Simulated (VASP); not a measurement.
# Ca (Fddd) in VASP: single point with RPBE

Aim: the single point of Ca with RPBE.

Everything below comes from runs of VASP 6.6.1. Logs are shortened: lines on timing, memory, paths and dates and some standing lists are left out, and cuts for length are marked.

### Step 1. The cell of the first run

The typed cell holds 2 atoms: a = 5.475 Å, b = 5.475 Å, c = 5.477 Å, α = 97.32°, β = 97.32°, γ = 138.17°.

### Step 2. Single point, RPBE (51.15 Å³/atom)

INCAR reads:

```
ALGO     = Normal         # electronic algorithm
EDIFF    = 1E-6           # SCF threshold, eV
ENCUT    = 520            # plane-wave cutoff, eV
GGA      = RP             # functional
ISIF     = 2              # what is computed and relaxed
ISMEAR   = -1             # smearing method
LASPH    = True           # aspherical terms in the spheres
LCHARG   = True           # write CHGCAR
LELF     = True           # ELF
LREAL    = False          # projectors in reciprocal space
LVHAR    = True         
LWAVE    = False          # write WAVECAR
NBANDS   = 17             # bands
NELM     = 100            # most SCF steps
PREC     = Accurate       # precision mode
SIGMA    = 0.1            # smearing width, eV
```

KPOINTS reads:

```
k-points
0
Gamma
  11 11 7
```

POSCAR reads:

```
Ca
1.0
   -3.6161728478      3.6161838272      1.9545353153
    3.6161838272     -3.6161728478      1.9545353153
    3.6181005151      3.6181005151     -1.9545152067
Ca
2
Direct
    0.9999955831      0.0000044169      0.0000000000
    0.7500044169      0.2499955831      0.5000000000
```

Potentials or basis: VASP PAW PBE potentials, release 64 (Ca_sv).

Command:

```console
cat potpaw_PBE.64/Ca_sv/POTCAR > POTCAR
mpirun -np 1 vasp_std > vasp.out
```

OUTCAR:

```text
EDIFF = 1E-6
   ENCUT = 520
   GGA = RP
   ISIF = 2
   ISMEAR = -1
   LASPH = True
   LREAL = False
   NELM = 100
   PREC = Accurate

 ion  position               nearest neighbor table
   1  1.000  0.000  0.000-
   2  0.750  0.250  0.500-

  LATTYP: Found a face centered orthorhombic cell.
 ALAT       =     3.9090706306
 B/A-ratio  =     2.6165034772
 C/A-ratio  =     2.6178982503

  Lattice vectors:

 A1 = (   7.2342843423,   0.0019276673,   0.0000201086)
 A2 = (   3.6181114945,   3.6181114945,   1.9545554239)
 A3 = (   3.6161838272,  -3.6161728478,   1.9545353153)

Analysis of symmetry for initial positions (statically):
=====================================================================
 Subroutine PRICEL returns:
 Original cell was already a primitive cell.

 Routine SETGRP: Setting up the symmetry group for a
 face centered orthorhombic supercell.

 Subroutine GETGRP returns: Found  4 space group operations
 (whereof  2 operations were pure point group operations)
 out of a pool of  8 trial point group operations.

The static configuration has the point symmetry C_2 .
 The point group associated with its full space group is C_2h.

Analysis of symmetry for dynamics (positions and initial velocities):
=====================================================================
 Subroutine PRICEL returns:
 Original cell was already a primitive cell.

 Routine SETGRP: Setting up the symmetry group for a
 face centered orthorhombic supercell.

 Subroutine GETGRP returns: Found  4 space group operations
 (whereof  2 operations were pure point group operations)
 out of a pool of  8 trial point group operations.

The dynamic configuration has the point symmetry C_2 .
 The point group associated with its full space group is C_2h.

 Subroutine INISYM returns: Found  4 space group operations
 (whereof  2 operations are pure point group operations),
 and found     1 'primitive' translations

----------------------------------------------------------------------------------------

                                     Primitive cell

  volume of cell :     102.2903

  direct lattice vectors                    reciprocal lattice vectors
    -3.616172848  3.616183827  1.954535315    -0.000037544  0.138229973  0.255814892
     3.616183827 -3.616172848  1.954535315     0.138229973 -0.000037544  0.255814892
     3.618100515  3.618100515 -1.954515207     0.138193850  0.138193850 -0.000000776

  length of vectors
     5.474824183  5.474824183  5.477356330     0.290772739  0.290772739  0.195435617

  position of ions in fractional coordinates (direct lattice)
     0.999995583  0.000004417  1.000000000
     0.750004417  0.249995583  0.500000000

  ion indices of the primitive-cell ions
   primitive index   ion index
                 1           1
                 2           2

----------------------------------------------------------------------------------------

 KPOINTS: k-points

Automatic generation of k-mesh.
 Grid dimensions read from file:
 generate k-points for:   11   11    7

 Generating k-lattice:

  Cartesian coordinates                     Fractional coordinates (reciprocal lattice)
    -0.000003413  0.012566361  0.023255899     0.090909091  0.000000000  0.000000000
     0.012566361 -0.000003413  0.023255899     0.000000000  0.090909091  0.000000000
     0.019741979  0.019741979 -0.000000111    -0.000000000 -0.000000000  0.142857143

  Length of vectors
     0.026433885  0.026433885  0.027919374

  Shift w.r.t. Gamma in fractional coordinates (k-lattice)
     0.000000000  0.000000000  0.000000000

 -----------------------------------------------------------------------------
|                                                                             |
|           W    W    AA    RRRRR   N    N  II  N    N   GGGG   !!!           |
|           W    W   A  A   R    R  NN   N  II  NN   N  G    G  !!!           |
|           W    W  A    A  R    R  N N  N  II  N N  N  G       !!!           |
|           W WW W  AAAAAA  RRRRR   N  N N  II  N  N N  G  GGG   !            |
|           WW  WW  A    A  R   R   N   NN  II  N   NN  G    G                |
|           W    W  A    A  R    R  N    N  II  N    N   GGGG   !!!           |
|                                                                             |
|     Your reciprocal lattice and k-lattice belong to different lattice       |
|     classes:                                                                |
|                                                                             |
|        The reciprocal lattice is body-centered orthorhombic,                |
|        whereas your k-lattice is base-centered monoclinic.                  |
|                                                                             |
|     Results are often still useful ...                                      |
|                                                                             |
 -----------------------------------------------------------------------------

 WARNING: IBZKPT: internal override: KBLOWUP is changed to .FALSE.
      ... skipping the blow-up phase ...

 Subroutine IBZKPT returns following result:
 ===========================================

 Found    234 irreducible k-points:

 Following reciprocal coordinates:
            Coordinates               Weight
  0.000000  0.000000  0.000000      1.000000
  0.090909  0.000000  0.000000      4.000000
  0.181818 -0.000000  0.000000      4.000000
  0.272727 -0.000000  0.000000      4.000000
  0.363636  0.000000 -0.000000      4.000000
  0.454545 -0.000000  0.000000      4.000000
[... 16 lines left out ...]
 -0.272727  0.181818 -0.000000      4.000000
 -0.181818  0.181818  0.000000      2.000000
 [... further k-points ...]
   k-points           NKPTS =    234   k-points in BZ     NKDIM =    234   number of bands    NBANDS=     17
   number of dos      NEDOS =    301   number of ions     NIONS =      2
   total plane-waves  NPLWV =  74088
   dimension x,y,z NGX =    42 NGY =   42 NGZ =   42
   dimension x,y,z NGXF=    84 NGYF=   84 NGZF=   84
   ions per type =               2
   NGX,Y,Z   is equivalent  to a cutoff of  12.75, 12.75, 12.75 a.u.
   NGXF,Y,Z  is equivalent  to a cutoff of  25.51, 25.51, 25.50 a.u.
 SYSTEM =  unknown system
   PREC   = accura    normal or accurate (medium, high low for compatibility)
   ISTART =      0    job   : 0-new  1-cont  2-samecut
   ICHARG =      2    charge: 1-file 2-atom 10-const
   ISPIN  =      1    spin polarized calculation?
   LNONCOLLINEAR =      F non collinear calculations
   LSORBIT =      F    spin-orbit coupling
   LASPH  =      T    aspherical Exc in radial PAW
   ENCUT  =  520.0 eV  38.22 Ry    6.18 a.u.  10.18 10.18 10.18*2*pi/ulx,y,z
   NELM   =    100;   NELMIN=  2; NELMDL= -5     # of ELM steps
   EDIFF  = 0.1E-05   stopping-criterion for ELM
   LREAL  =      F    real-space projection
[... 7 lines left out ...]
   TEBEG  =    0.0;   TEEND  =   0.0 temperature during run
   PSTRESS=    0.0 pullay stress
   NELECT =      20.0000    total number of electrons
   NUPDOWN=      -1.0000    fix difference up-down
   EMIN   =  10.00;   EMAX   =-10.00  energy-range for DOS
   EFERMI =   0.00;   METHOD = LEGACY
   ISMEAR =    -1;   SIGMA  =   0.10  broadening in eV -4-tet -1-fermi 0-gaus
   EFERMI_NEDOS =   21; number of points for ismear=-14 and -15
   IALGO  =     38    algorithm
   IMIX   =      4    mixing-type and parameters
     AMIX     =   0.40;   BMIX     =  1.00
     AMIX_MAG =   1.60;   BMIX_MAG =  1.00
  volume/ion in A,a.u.               =      51.15       345.14
  Fermi-wavevector in a.u.,A,eV,Ry     =   0.950182  1.795583 12.283953  0.902845
  Thomas-Fermi vector in A             =   2.078534
   LORBIT       =      0    0 simple, 1 ext, 2 COOP (PROOUT), +10 PAW based schemes
   GGA     = RP    functional components
   LHFCALC =     F    Hartree Fock is set to
   AEXX    =    0.0000 exact exchange contribution
   IVDW    =     0    specifies the selected vdW correction
   LEPSILON=     F    determine dielectric tensor
   LRPA    =     F    only Hartree local field effects (RPA)
 non-spin polarized calculation
  energy-cutoff  :      520.00
  volume of cell :      102.29
 maximum number of plane-waves:      2773
 NGX is ok and might be reduce to    42

 number of electron      20.0000004 magnetization

 Free energy of the ion-electron system (eV)
  ---------------------------------------------------
  ext. energy  EPLUGINS =         0.00000000
  ---------------------------------------------------
  free energy    TOTEN  =        -2.97982786 eV

  energy without entropy =       -2.88472461  energy(sigma->0) =       -2.93227623

 E-fermi :   1.3265     XC(G=0):  -7.0401

 val. band max:        1.3253382131   @ k =  -0.0909   0.4545   0.1429
 cond. band min:       1.3274513115   @ k =   0.3636   0.1818   0.2857
 fundamental gap:      0.0021130984
 Fermi energy:         1.3264803142

 k-point     1 :       0.0000    0.0000    0.0000
  band No.  band energies     occupation
      1     -41.3400      2.00000
      2     -41.3246      2.00000
      3     -22.2926      2.00000
      4     -22.2925      2.00000
      5     -22.2033      2.00000
      6     -22.2033      2.00000
[... 9 lines left out ...]
     16       4.1840      0.00000
     17       4.1870      0.00000

 k-point     2 :       0.0909    0.0000    0.0000
  band No.  band energies     occupation
      1     -41.3394      2.00000
      2     -41.3245      2.00000
      3     -22.2921      2.00000
      4     -22.2901      2.00000
      5     -22.2099      2.00000
      6     -22.2064      2.00000
[... 9 lines left out ...]
     16       3.8928      0.00000
     17       3.9072      0.00000

 k-point     3 :       0.1818   -0.0000    0.0000
  band No.  band energies     occupation
      1     -41.3378      2.00000
      2     -41.3243      2.00000
      3     -22.2910      2.00000
      4     -22.2834      2.00000
      5     -22.2248      2.00000
      6     -22.2205      2.00000
[... 9 lines left out ...]
     16       3.6173      0.00000
     17       3.6805      0.00000

 k-point     4 :       0.2727   -0.0000    0.0000
  band No.  band energies     occupation
      1     -41.3355      2.00000
      2     -41.3242      2.00000
      3     -22.2895      2.00000
      4     -22.2757      2.00000
      5     -22.2443      2.00000
      6     -22.2367      2.00000
[... 9 lines left out ...]
     16       3.4796      0.00000
     17       3.6936      0.00000

 k-point     5 :       0.3636    0.0000   -0.0000
  band No.  band energies     occupation
      1     -41.3333      2.00000
      2     -41.3243      2.00000
      3     -22.2881      2.00000
      4     -22.2740      2.00000
      5     -22.2618      2.00000
      6     -22.2445      2.00000
[... 9 lines left out ...]
     16       3.4436      0.00000
     17       4.0569      0.00000

 k-point     6 :       0.4545   -0.0000    0.0000
  band No.  band energies     occupation
      1     -41.3318      2.00000
      2     -41.3245      2.00000
      3     -22.2872      2.00000
      4     -22.2793      2.00000
      5     -22.2715      2.00000
      6     -22.2401      2.00000
[... 9 lines left out ...]
     16       3.5477      0.00000
     17       4.1747      0.00000
[... 281 lines left out ...]
 k-point    21 :      -0.4545    0.1818    0.0000
  band No.  band energies     occupation
      1     -41.3333      2.00000
      2     -41.3264      2.00000
      3     -22.2859      2.00000
      4     -22.2601      2.00000
      5     -22.2547      2.00000
      6     -22.2293      2.00000
[... 9 lines left out ...]
     16       3.5544      0.00000
     17       4.0581      0.00000

 k-point    22 :      -0.3636    0.1818    0.0000
  band No.  band energies     occupation
      1     -41.3356      2.00000
      2     -41.3264      2.00000
      3     -22.2865      2.00000
      4     -22.2664      2.00000
      5     -22.2393      2.00000
      6     -22.2194      2.00000
[... 9 lines left out ...]
     16       3.6871      0.00000
     17       3.9665      0.00000

 k-point    23 :      -0.2727    0.1818   -0.0000
  band No.  band energies     occupation
      1     -41.3376      2.00000
      2     -41.3262      2.00000
      3     -22.2868      2.00000
      4     -22.2773      2.00000
      5     -22.2253      2.00000
      6     -22.2129      2.00000
[... 9 lines left out ...]
     16       3.9578      0.00000
     17       4.0386      0.00000

 k-point    24 :      -0.1818    0.1818    0.0000
  band No.  band energies     occupation
      1     -41.3388      2.00000
      2     -41.3258      2.00000
      3     -22.2865      2.00000
      4     -22.2861      2.00000
      5     -22.2163      2.00000
      6     -22.2111      2.00000
[... 9 lines left out ...]
     16       4.2402      0.00000
     17       4.2566      0.00000

 [... further k-points ...]
[... 5 lines left out ...]
  --------------------------------------------------------------------------------------
  -------------------------------------------------------------------------------------
  Total       -0.6838217     -0.6838217     -0.8445752      0.0040179     -0.0005478     -0.0005478
  in kB      -10.7107241    -10.7107241    -13.2286112      0.0629327     -0.0085799     -0.0085799
  external PRESSURE =     -11.5500198 kB  Pullay stress =       0.0000000 kB

 VOLUME and BASIS-vectors are now :
 -----------------------------------------------------------------------------
  energy-cutoff  :      520.00
  volume of cell :      102.29
      direct lattice vectors                 reciprocal lattice vectors
    -3.616172848  3.616183827  1.954535315    -0.000037544  0.138229973  0.255814892
     3.616183827 -3.616172848  1.954535315     0.138229973 -0.000037544  0.255814892
     3.618100515  3.618100515 -1.954515207     0.138193850  0.138193850 -0.000000776

 POSITION                                       TOTAL-FORCE (eV/Angst)
 -----------------------------------------------------------------------------------
     -3.61614      3.61615      1.95454        -0.000202      0.000202      0.000000
      0.00093      3.61718      0.97728         0.000202     -0.000202     -0.000000
 -----------------------------------------------------------------------------------
    total drift:                                0.000000      0.000000     -0.000000

  FREE ENERGIE OF THE ION-ELECTRON SYSTEM (eV)
  ---------------------------------------------------
  free  energy   TOTEN  =        -2.9798278575 eV

  energy  without entropy=       -2.8847246075  energy(sigma->0) =       -2.93227623
```

It took 8.1 min on 1 thread of Intel Xeon (Emerald Rapids), shared host; peak memory 0.5 GiB.

What came out:

* Free energy: -2.9798 eV
* Pressure: -1.2 GPa
* Band gap on the k mesh: zero (bands 10 and 11 overlap by 1.16 eV)

Levels at points of the mesh, in eV from the Fermi level:
```
           k point  band 8  band 9  band 10  band 11  band 12  band 13
(0.00, 0.00, 0.00)  -23.53   -3.62    -0.02     0.73     1.12     1.59
```

Caveat: the PAW data sets were made with another functional, which shifts forces and pressure a little.
